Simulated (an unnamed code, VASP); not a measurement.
Au: VASP beside the unnamed code

POSCAR

```
Au
1.0
    0.0000000000      2.0148175000      2.0148175000
    2.0148175000      0.0000000000      2.0148175000
    2.0148175000      2.0148175000      0.0000000000
Au
1
Direct
    0.0000000000      0.0000000000      0.0000000000
```

Contents of INCAR.step1:

```
SYSTEM = Au
PREC     = Accurate       ! precision mode
ENCUT    = 520            ! plane-wave cutoff, eV
ISMEAR   = 1              ! smearing method
SIGMA    = 0.4            ! smearing width, eV
LREAL    = .False.        ! projectors in reciprocal space
LASPH    = .True.         ! aspherical terms in the spheres
NELM     = 80             ! most SCF steps
NBANDS   = 12             ! bands
GGA      = PE             ! functional
ALGO     = Normal         ! electronic algorithm
EDIFF    = 1E-4           ! SCF threshold, eV
LWAVE    = .True.         ! write WAVECAR
LCHARG   = .False.        ! write CHGCAR
```

The input INCAR.step2:

```
SYSTEM = Au
PREC     = Accurate       ! precision mode
ENCUT    = 520            ! plane-wave cutoff, eV
EDIFF    = 1E-6           ! SCF threshold, eV
ISMEAR   = 1              ! smearing method
SIGMA    = 0.4            ! smearing width, eV
LREAL    = .False.        ! projectors in reciprocal space
LASPH    = .True.         ! aspherical terms in the spheres
NELM     = 80             ! most SCF steps
ALGO     = Normal         ! electronic algorithm
ISIF     = 2              ! what is computed and relaxed
LWAVE    = .False.        ! write WAVECAR
LCHARG   = .True.         ! write CHGCAR
METAGGA  = R2SCAN         ! meta-GGA
LMIXTAU  = .True.       
LELF     = .True.         ! ELF
LVHAR    = .True.       
NBANDS   = 12             ! bands
ISTART   = 1
```

The input KPOINTS:

```
Automatic mesh
0
Gamma
  20 20 20
  0 0 0
```

Input for the unnamed code:

```yaml
crystal:
  lattice:
    - [0.0, 2.0148175, 2.0148175]
    - [2.0148175, 0.0, 2.0148175]
    - [2.0148175, 2.0148175, 0.0]
  atoms:
    - { symbol: Au, position: [0.0, 0.0, 0.0] }
basis:
  ecutwfc: 500
kpoints:
  mp_grid: { grid: [20, 20, 20] }
hamiltonian:
  xc: r2scan
scf:
  occupations: { method: cold, width: 0.4 }
output:
  forces: true
  stress: true
  eigenvalues: true
```

Change from the starting cell: strain -0.015 along x and y, -0.015 along z, atoms carried along.

Alike in both runs: task single point; functional r2SCAN; k mesh 20 × 20 × 20; no spin polarisation.

|  | VASP | unnamed code |
| --- | --- | --- |
| version | VASP 6.6.1 | unnamed code |
| potentials or method | VASP PAW PBE potentials, release 64 (Au) | scalar-relativistic, plane waves, PAW |
| plane-wave cutoff (eV) | 520 | 500 |
| occupations | methfessel-paxton of order 1, width 0.4 eV | cold, width 0.4 eV |
| valence electrons in the cell | 11 | 19 |

```csv
,VASP,unnamed code,unnamed code less VASP
gap on the k mesh at the Fermi level (eV),none,none,-
pressure (GPa),13.7,13.2,-0.50
```

VASP's potentials were made for PBE, not for r2SCAN. A gap of «none» marks a metal or a gap that the smearing closes. VASP's potentials hold 11 valence electrons a cell and the unnamed code's 19, so a difference there can come from the potentials and not from the codes.

Neither program's run includes spin-orbit coupling.

Run times:

|  | VASP | unnamed code |
| --- | --- | --- |
| wall time | not given | 17 s |
| run on | 1 core | 1 thread |
| processor | Intel Xeon Platinum 8488C (Sapphire Rapids) | AMD EPYC (Zen 3) |
| launch command | `mpirun -np 1 vasp_std > vasp.out` | `dft run input.yaml --threads 1 --pin off --max-ram 2560MiB --backend cpu --events-out ev --progress --plain --runs-dir out` |

Each time is that of a single run on a shared host, so it is rough. A run may also have computed things that aren't shown. The unnamed code was a development build.
